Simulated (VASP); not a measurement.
# W3N4 (Pm-3m) in VASP: notebook

The runs below take W3N4 through single point, relaxation of cell and atoms, with PBEsol.

Program: VASP 6.6.1. These are calculated values, not measurements. Logs are shortened: lines on timing, memory, paths and dates and some standing lists are left out, and cuts for length are marked.

### 1 The cell of the first run

It takes space group Pm-3m (No. 221, cubic). The conventional cell has a = 4.181 Å, b = 4.181 Å, c = 4.181 Å, α = 90.00°, β = 90.00°, γ = 90.00°. Within 2.8 Å of W (site symmetry 4/mmm) lie 6 N at 2.09 Å. N (site symmetry m-3m) has 6 W at 2.09 Å within 2.8 Å. Within 2.8 Å of N (site symmetry 4/mmm) lie 4 W at 2.09 Å.

### 2 Single point, PBEsol

File INCAR:

```
SYSTEM = W3N4
  ALGO = Normal
  EDIFF = 1E-6
  ENCUT = 520
  GGA = PS
  ISIF = 2
  ISMEAR = -1
  LASPH = .TRUE.
  LCHARG = .FALSE.
  LREAL = .FALSE.
  LWAVE = .FALSE.
  NBANDS = 40
  NELM = 80
  PREC = Accurate
  SIGMA = 0.05
```

File KPOINTS:

```
k-points
0
G
  6 6 6
  0 0 0
```

File POSCAR:

```
W3N4
1.0
    4.1811679466      0.0000000000      0.0000000000
    0.0000000000      4.1811679466      0.0000000000
    0.0000000000      0.0000000000      4.1811679466
W N
3 4
Direct
    0.5000000000      0.5000000000      0.0000000000
    0.0000000000      0.5000000000      0.5000000000
    0.5000000000      0.0000000000      0.5000000000
    0.5000000000      0.5000000000      0.5000000000
    0.5000000000      0.0000000000      0.0000000000
    0.0000000000      0.0000000000      0.5000000000
    0.0000000000      0.5000000000      0.0000000000
```

Potentials or basis: VASP PAW PBE potentials, release 64 (W_sv, N).

Launch:

```
cat potpaw_PBE.64/W_sv/POTCAR potpaw_PBE.64/N/POTCAR > POTCAR
mpirun -np 1 vasp_std > vasp.out
```

OUTCAR:

```text
SYSTEM = W3N4
   EDIFF = 1E-6
   ENCUT = 520
   GGA = PS
   ISIF = 2
   ISMEAR = -1
   LASPH = .TRUE.
   LREAL = .FALSE.
   NELM = 80
   PREC = Accurate

 ion  position               nearest neighbor table
   1  0.500  0.500  0.000-   4 2.09   5 2.09   7 2.09   4 2.09   5 2.09   7 2.09   3 2.96   3 2.96
                             3 2.96   2 2.96   3 2.96   2 2.96   2 2.96   2 2.96
   2  0.000  0.500  0.500-   4 2.09   6 2.09   7 2.09   7 2.09   6 2.09   4 2.09   3 2.96   3 2.96
                             1 2.96   1 2.96   3 2.96   1 2.96   1 2.96   3 2.96
   3  0.500  0.000  0.500-   4 2.09   5 2.09   6 2.09   5 2.09   4 2.09   6 2.09   2 2.96   1 2.96
                             2 2.96   1 2.96   1 2.96   2 2.96   1 2.96   2 2.96
   4  0.500  0.500  0.500-   1 2.09   2 2.09   3 2.09   1 2.09   3 2.09   2 2.09
   5  0.500  0.000  0.000-   1 2.09   3 2.09   3 2.09   1 2.09
   6  0.000  0.000  0.500-   2 2.09   3 2.09   2 2.09   3 2.09
   7  0.000  0.500  0.000-   1 2.09   2 2.09   2 2.09   1 2.09

  LATTYP: Found a simple cubic cell.
 ALAT       =     4.1811679466

  Lattice vectors:

 A1 = (   4.1811679466,   0.0000000000,   0.0000000000)
 A2 = (   0.0000000000,   4.1811679466,   0.0000000000)
 A3 = (   0.0000000000,   0.0000000000,   4.1811679466)

Analysis of symmetry for initial positions (statically):
=====================================================================
 Subroutine PRICEL returns:
 Original cell was already a primitive cell.

 Routine SETGRP: Setting up the symmetry group for a
 simple cubic supercell.

 Subroutine GETGRP returns: Found 48 space group operations
 (whereof 48 operations were pure point group operations)
 out of a pool of 48 trial point group operations.

The static configuration has the point symmetry O_h .

Analysis of symmetry for dynamics (positions and initial velocities):
=====================================================================
 Subroutine PRICEL returns:
 Original cell was already a primitive cell.

 Routine SETGRP: Setting up the symmetry group for a
 simple cubic supercell.

 Subroutine GETGRP returns: Found 48 space group operations
 (whereof 48 operations were pure point group operations)
 out of a pool of 48 trial point group operations.

The dynamic configuration has the point symmetry O_h .

 Subroutine INISYM returns: Found 48 space group operations
 (whereof 48 operations are pure point group operations),
 and found     1 'primitive' translations

----------------------------------------------------------------------------------------

                                     Primitive cell

  volume of cell :      73.0959

  direct lattice vectors                    reciprocal lattice vectors
     4.181167947  0.000000000  0.000000000     0.239167623  0.000000000  0.000000000
     0.000000000  4.181167947  0.000000000     0.000000000  0.239167623  0.000000000
     0.000000000  0.000000000  4.181167947     0.000000000  0.000000000  0.239167623

  length of vectors
     4.181167947  4.181167947  4.181167947     0.239167623  0.239167623  0.239167623

  position of ions in fractional coordinates (direct lattice)
     0.500000000  0.500000000  0.000000000
     0.000000000  0.500000000  0.500000000
     0.500000000  0.000000000  0.500000000
     0.500000000  0.500000000  0.500000000
     0.500000000  0.000000000  0.000000000
     0.000000000  0.000000000  0.500000000
     0.000000000  0.500000000  0.000000000

  ion indices of the primitive-cell ions
   primitive index   ion index
                 1           1
                 2           2
                 3           3
                 4           4
                 5           5
                 6           6
                 7           7

----------------------------------------------------------------------------------------

 KPOINTS: k-points

Automatic generation of k-mesh.
 Grid dimensions read from file:
 generate k-points for:    6    6    6

 Generating k-lattice:

  Cartesian coordinates                     Fractional coordinates (reciprocal lattice)
     0.039861271  0.000000000  0.000000000     0.166666667  0.000000000  0.000000000
     0.000000000  0.039861271  0.000000000     0.000000000  0.166666667  0.000000000
     0.000000000  0.000000000  0.039861271     0.000000000  0.000000000  0.166666667

  Length of vectors
     0.039861271  0.039861271  0.039861271

  Shift w.r.t. Gamma in fractional coordinates (k-lattice)
     0.000000000  0.000000000  0.000000000

 Subroutine IBZKPT returns following result:
 ===========================================

 Found     20 irreducible k-points:

 Following reciprocal coordinates:
            Coordinates               Weight
  0.000000  0.000000  0.000000      1.000000
  0.166667  0.000000  0.000000      6.000000
  0.333333  0.000000  0.000000      6.000000
  0.500000  0.000000  0.000000      3.000000
  0.166667  0.166667  0.000000     12.000000
  0.333333  0.166667  0.000000     24.000000
[... 12 lines left out ...]
  0.500000  0.500000  0.333333      6.000000
  0.500000  0.500000  0.500000      1.000000
   k-points           NKPTS =     20   k-points in BZ     NKDIM =     20   number of bands    NBANDS=     40
   number of dos      NEDOS =    301   number of ions     NIONS =      7
   total plane-waves  NPLWV =  32768
   dimension x,y,z NGX =    32 NGY =   32 NGZ =   32
   dimension x,y,z NGXF=    64 NGYF=   64 NGZF=   64
   ions per type =               3   4
   NGX,Y,Z   is equivalent  to a cutoff of  12.72, 12.72, 12.72 a.u.
   NGXF,Y,Z  is equivalent  to a cutoff of  25.45, 25.45, 25.45 a.u.
 SYSTEM =  W3N4
   PREC   = accura    normal or accurate (medium, high low for compatibility)
   ISTART =      0    job   : 0-new  1-cont  2-samecut
   ICHARG =      2    charge: 1-file 2-atom 10-const
   ISPIN  =      1    spin polarized calculation?
   LNONCOLLINEAR =      F non collinear calculations
   LSORBIT =      F    spin-orbit coupling
   LASPH  =      T    aspherical Exc in radial PAW
   ENCUT  =  520.0 eV  38.22 Ry    6.18 a.u.   7.77  7.77  7.77*2*pi/ulx,y,z
   NELM   =     80;   NELMIN=  2; NELMDL= -5     # of ELM steps
   EDIFF  = 0.1E-05   stopping-criterion for ELM
   LREAL  =      F    real-space projection
   EDIFFG = 0.1E-04   stopping-criterion for IOM
   NSW    =      0    number of steps for IOM
   IBRION =     -1    ionic relax: 0-MD 1-quasi-New 2-CG
   NFREE  =      0    steps in history (QN), initial steepest desc. (CG)
   ISIF   =      2    stress and relaxation
   ISYM   =      2    0-nonsym 1-usesym 2-fastsym
   POTIM  = 0.5000    time-step for ionic-motion
   TEBEG  =    0.0;   TEEND  =   0.0 temperature during run
   PSTRESS=    0.0 pullay stress
   NELECT =      62.0000    total number of electrons
   NUPDOWN=      -1.0000    fix difference up-down
   EMIN   =  10.00;   EMAX   =-10.00  energy-range for DOS
   EFERMI =   0.00;   METHOD = LEGACY
   ISMEAR =    -1;   SIGMA  =   0.05  broadening in eV -4-tet -1-fermi 0-gaus
   EFERMI_NEDOS =   21; number of points for ismear=-14 and -15
   IALGO  =     38    algorithm
   IMIX   =      4    mixing-type and parameters
     AMIX     =   0.40;   BMIX     =  1.00
     AMIX_MAG =   1.60;   BMIX_MAG =  1.00
  volume/ion in A,a.u.               =      10.44        70.47
  Fermi-wavevector in a.u.,A,eV,Ry     =   1.549677  2.928464 32.674364  2.401498
  Thomas-Fermi vector in A             =   2.654449
   LORBIT       =      0    0 simple, 1 ext, 2 COOP (PROOUT), +10 PAW based schemes
   GGA     = PS    functional components
   LHFCALC =     F    Hartree Fock is set to
   AEXX    =    0.0000 exact exchange contribution
   IVDW    =     0    specifies the selected vdW correction
   LEPSILON=     F    determine dielectric tensor
   LRPA    =     F    only Hartree local field effects (RPA)
 non-spin polarized calculation
  energy-cutoff  :      520.00
  volume of cell :       73.10
 maximum number of plane-waves:      1984
 NGX is ok and might be reduce to    32
   NGX = 15   NGY = 15   NGZ = 15

 number of electron      62.0000000 magnetization

 Free energy of the ion-electron system (eV)
  ---------------------------------------------------
  ext. energy  EPLUGINS =         0.00000000
  ---------------------------------------------------
  free energy    TOTEN  =       -77.22331181 eV

  energy without entropy =      -77.16831639  energy(sigma->0) =      -77.19581410

 E-fermi :  10.8328     XC(G=0): -13.3264

 val. band max:       10.8107523258   @ k =   0.5000   0.1667   0.0000
 cond. band min:      10.8442202024   @ k =   0.5000   0.1667   0.1667
 fundamental gap:      0.0334678766
 Fermi energy:        10.8328017992

 k-point     1 :       0.0000    0.0000    0.0000
  band No.  band energies     occupation
      1     -64.8937      2.00000
      2     -64.8207      2.00000
      3     -64.8207      2.00000
      4     -29.5479      2.00000
      5     -29.5479      2.00000
      6     -29.5479      2.00000
[... 32 lines left out ...]
     39      13.5652      0.00000
     40      13.5652      0.00000

 k-point     2 :       0.1667    0.0000    0.0000
  band No.  band energies     occupation
      1     -64.8894      2.00000
      2     -64.8250      2.00000
      3     -64.8207      2.00000
      4     -29.5284      2.00000
      5     -29.5284      2.00000
      6     -29.5180      2.00000
[... 32 lines left out ...]
     39      13.3566      0.00000
     40      13.5673      0.00000

 k-point     3 :       0.3333    0.0000    0.0000
  band No.  band energies     occupation
      1     -64.8782      2.00000
      2     -64.8360      2.00000
      3     -64.8206      2.00000
      4     -29.4843      2.00000
      5     -29.4843      2.00000
      6     -29.4381      2.00000
[... 32 lines left out ...]
     39      13.3765      0.00000
     40      13.5715      0.00000

 k-point     4 :       0.5000    0.0000    0.0000
  band No.  band energies     occupation
      1     -64.8692      2.00000
      2     -64.8449      2.00000
      3     -64.8205      2.00000
      4     -29.4586      2.00000
      5     -29.4586      2.00000
      6     -29.3734      2.00000
[... 32 lines left out ...]
     39      13.5737      0.00000
     40      13.9789      0.00000
[... 600 lines left out ...]
     39      16.7685      0.00000
     40      17.5135      0.00000

 k-point    19 :       0.5000    0.5000    0.3333
  band No.  band energies     occupation
      1     -64.8446      2.00000
      2     -64.8446      2.00000
      3     -64.8446      2.00000
      4     -29.9158      2.00000
      5     -29.3672      2.00000
      6     -29.3272      2.00000
[... 32 lines left out ...]
     39      17.1545      0.00000
     40      17.1546      0.00000

 k-point    20 :       0.5000    0.5000    0.5000
  band No.  band energies     occupation
      1     -64.8445      2.00000
      2     -64.8445      2.00000
      3     -64.8445      2.00000
      4     -29.9680      2.00000
      5     -29.3668      2.00000
      6     -29.3668      2.00000
[... 32 lines left out ...]
     39      16.6577      0.00000
     40      16.6577      0.00000

------------------------ aborting loop because EDIFF is reached ----------------------------------------

  FORCE on cell =-STRESS in cart. coord.  units (eV):
  Direction    XX          YY          ZZ          XY          YZ          ZX
  --------------------------------------------------------------------------------------
  -------------------------------------------------------------------------------------
  Total        0.7051798      0.7051798      0.7051798     -0.0000000      0.0000000      0.0000000
  in kB       15.4567297     15.4567297     15.4567297     -0.0000000      0.0000000      0.0000000
  external PRESSURE =      15.4567297 kB  Pullay stress =       0.0000000 kB

 VOLUME and BASIS-vectors are now :
 -----------------------------------------------------------------------------
  energy-cutoff  :      520.00
  volume of cell :       73.10
      direct lattice vectors                 reciprocal lattice vectors
     4.181167947  0.000000000  0.000000000     0.239167623  0.000000000  0.000000000
     0.000000000  4.181167947  0.000000000     0.000000000  0.239167623  0.000000000
     0.000000000  0.000000000  4.181167947     0.000000000  0.000000000  0.239167623

 POSITION                                       TOTAL-FORCE (eV/Angst)
 -----------------------------------------------------------------------------------
      2.09058      2.09058      0.00000         0.000000      0.000000      0.000000
      0.00000      2.09058      2.09058         0.000000      0.000000      0.000000
      2.09058      0.00000      2.09058         0.000000      0.000000      0.000000
      2.09058      2.09058      2.09058         0.000000      0.000000      0.000000
      2.09058      0.00000      0.00000         0.000000      0.000000      0.000000
      0.00000      0.00000      2.09058         0.000000      0.000000      0.000000
      0.00000      2.09058      0.00000         0.000000      0.000000      0.000000
 -----------------------------------------------------------------------------------
    total drift:                                0.000000     -0.000000     -0.000000

  FREE ENERGIE OF THE ION-ELECTRON SYSTEM (eV)
  ---------------------------------------------------
  free  energy   TOTEN  =       -77.2233118093 eV

  energy  without entropy=      -77.1683163929  energy(sigma->0) =      -77.19581410
```

Run time: 2.1 min. Hardware: 1 thread of Intel Xeon 8259CL, shared host; peak memory 0.2 GiB.

What came out:

- Free energy: -77.2233 eV
- Pressure: 1.5 GPa
- Band gap on the k mesh: zero (bands 31 and 32 overlap by 2.62 eV)

Caveat: the PAW data sets were made with another functional, which shifts forces and pressure a little; spin-orbit coupling is left out, which moves the levels of the heavy elements.

### 3 Relaxation of cell and atoms, PBEsol

This run uses another cell than the first one, of 10.01 Å³/atom.

File INCAR:

```
SYSTEM = W3N4
PREC = Accurate
ENCUT = 600
EDIFF = 1E-6
ISMEAR = -1
SIGMA = 0.05
LREAL = .FALSE.
LASPH = .TRUE.
NELM = 60
ALGO = Normal
ISIF = 3
LWAVE = .FALSE.
LCHARG = .FALSE.
GGA = PS
IBRION = 2
NSW = 80
EDIFFG = -0.01
```

File KPOINTS:

```
Automatic mesh
0
G
  6 6 6
  0 0 0
```

POSCAR, as its differences from that of step 2:

```diff
@@ -2,5 +2,5 @@
 1.0
-    4.1811679466      0.0000000000      0.0000000000
-    0.0000000000      4.1811679466      0.0000000000
-    0.0000000000      0.0000000000      4.1811679466
+    4.1220000000      0.0000000000      0.0000000000
+    0.0000000000      4.1220000000      0.0000000000
+    0.0000000000      0.0000000000      4.1220000000
 W N
```

Potentials or basis: VASP PAW PBE potentials, release 64 (W_sv, N).

Launch:

```
cat potpaw_PBE.64/W_sv/POTCAR potpaw_PBE.64/N/POTCAR > POTCAR
mpirun -np 1 vasp_std > vasp.out
```

OUTCAR:

```text
SYSTEM = W3N4
   PREC = Accurate
   ENCUT = 600
   EDIFF = 1E-6
   ISMEAR = -1
   LREAL = .FALSE.
   LASPH = .TRUE.
   NELM = 60
   ISIF = 3
   GGA = PS
   IBRION = 2
   NSW = 80
   EDIFFG = -0.01

 ion  position               nearest neighbor table
   1  0.500  0.500  0.000-   4 2.06   5 2.06   7 2.06   4 2.06   5 2.06   7 2.06   3 2.91   3 2.91
                             3 2.91   2 2.91   3 2.91   2 2.91   2 2.91   2 2.91
   2  0.000  0.500  0.500-   4 2.06   6 2.06   7 2.06   7 2.06   6 2.06   4 2.06   3 2.91   3 2.91
                             1 2.91   1 2.91   3 2.91   1 2.91   1 2.91   3 2.91
   3  0.500  0.000  0.500-   4 2.06   5 2.06   6 2.06   5 2.06   4 2.06   6 2.06   2 2.91   1 2.91
                             2 2.91   1 2.91   1 2.91   2 2.91   1 2.91   2 2.91
   4  0.500  0.500  0.500-   1 2.06   2 2.06   3 2.06   1 2.06   3 2.06   2 2.06
   5  0.500  0.000  0.000-   1 2.06   3 2.06   3 2.06   1 2.06
   6  0.000  0.000  0.500-   2 2.06   3 2.06   2 2.06   3 2.06
   7  0.000  0.500  0.000-   1 2.06   2 2.06   2 2.06   1 2.06

  LATTYP: Found a simple cubic cell.
 ALAT       =     4.1220000000
[... 236 lines left out ...]

 k-point     1 :       0.0000    0.0000    0.0000
  band No.  band energies     occupation
      1     -66.7810      2.00000
      2     -66.7421      2.00000
      3     -66.7421      2.00000
      4     -31.1948      2.00000
      5     -31.1948      2.00000
      6     -31.1948      2.00000
[... 870 lines left out ...]
--------------------------------------- Ionic step        4  -------------------------------------------

 number of electron      62.0000015 magnetization

 Free energy of the ion-electron system (eV)
  ---------------------------------------------------
  ext. energy  EPLUGINS =         0.00000000
  ---------------------------------------------------
  free energy    TOTEN  =       -77.22694836 eV

  energy without entropy =      -77.17178197  energy(sigma->0) =      -77.19936516

 E-fermi :  10.7720     XC(G=0): -13.3039

 val. band max:       10.7492565686   @ k =   0.5000   0.1667   0.0000
 cond. band min:      10.7833631082   @ k =   0.5000   0.1667   0.1667
 fundamental gap:      0.0341065396
 Fermi energy:        10.7720295279

 k-point     1 :       0.0000    0.0000    0.0000
  band No.  band energies     occupation
      1     -64.9558      2.00000
      2     -64.8843      2.00000
      3     -64.8843      2.00000
      4     -29.6012      2.00000
      5     -29.6012      2.00000
      6     -29.6012      2.00000
[... 823 lines left out ...]
  FREE ENERGIE OF THE ION-ELECTRON SYSTEM (eV)
  ---------------------------------------------------
  free  energy   TOTEN  =       -77.2269483569 eV

  energy  without entropy=      -77.1717819657  energy(sigma->0) =      -77.19936516

 reached required accuracy - stopping structural energy minimisation
```

Wall time 6.2 min (1 thread of Intel Xeon 8259CL, shared host); peak memory 0.24 GiB.

What came out:

```yaml
Free_energy: -77.2269 eV
Relaxed_volume: 10.48 Å³/atom
Relaxed_cell: a = 4.187 Å, b = 4.187 Å, c = 4.187 Å, α = 90.00°, β = 90.00°, γ = 90.00°
Space_group_after_relaxing_to_0.1_Å: Pm-3m (No. 221)
Energy_gained_by_relaxing: 27.5 meV/atom
Ionic_steps: 4
Pressure_after_relaxing: -0.1 GPa
Band_gap_on_the_k_mesh: zero (bands 31 and 32 overlap by 2.60 eV)
```

The path:
| step | energy change (eV) | largest force (eV/Å) | pressure (GPa) | volume (Å³) |
| --- | --- | --- | --- | --- |
| 1 | 0.0000 | 0.0000 | 19.28 | 70.04 |
| 2 | 0.9674 | 0.0000 | -34.65 | 82.96 |
| 3 | -0.1924 | 0.0000 | -0.84 | 73.55 |
| 4 | -0.1928 | 0.0000 | -0.06 | 73.39 |

Final structure:
```cif
data_structure
_symmetry_space_group_name_H-M 'P 1'
_symmetry_Int_Tables_number 1
_cell_length_a 4.1868
_cell_length_b 4.1868
_cell_length_c 4.1868
_cell_angle_alpha 90.000
_cell_angle_beta 90.000
_cell_angle_gamma 90.000
_cell_volume 73.39
loop_
_atom_site_label
_atom_site_type_symbol
_atom_site_fract_x
_atom_site_fract_y
_atom_site_fract_z
_atom_site_occupancy
W1 W 0.50000 0.50000 0.00000 1
W2 W 0.00000 0.50000 0.50000 1
W3 W 0.50000 0.00000 0.50000 1
N1 N 0.50000 0.50000 0.50000 1
N2 N 0.50000 0.00000 0.00000 1
N3 N 0.00000 0.00000 0.50000 1
N4 N 0.00000 0.50000 0.00000 1
```

Levels at points of the mesh, in eV from the Fermi level:
```csv
k point,band 29,band 30,band 31,band 32,band 33,band 34
"(0.00, 0.00, 0.00)",-2.11,-2.11,-2.11,-0.86,-0.86,-0.86
"(0.50, 0.00, 0.00)",-3.38,-1.70,-0.05,-0.03,-0.03,0.20
"(0.50, 0.50, 0.00)",-0.56,0.32,0.35,0.51,0.51,1.25
"(0.50, 0.50, 0.50)",1.11,1.11,1.11,1.66,1.66,1.66
```

Caveat: the PAW data sets were made with another functional, which shifts forces and pressure a little; spin-orbit coupling is left out, which moves the levels of the heavy elements. Zero-point motion and thermal expansion aren't in these numbers.
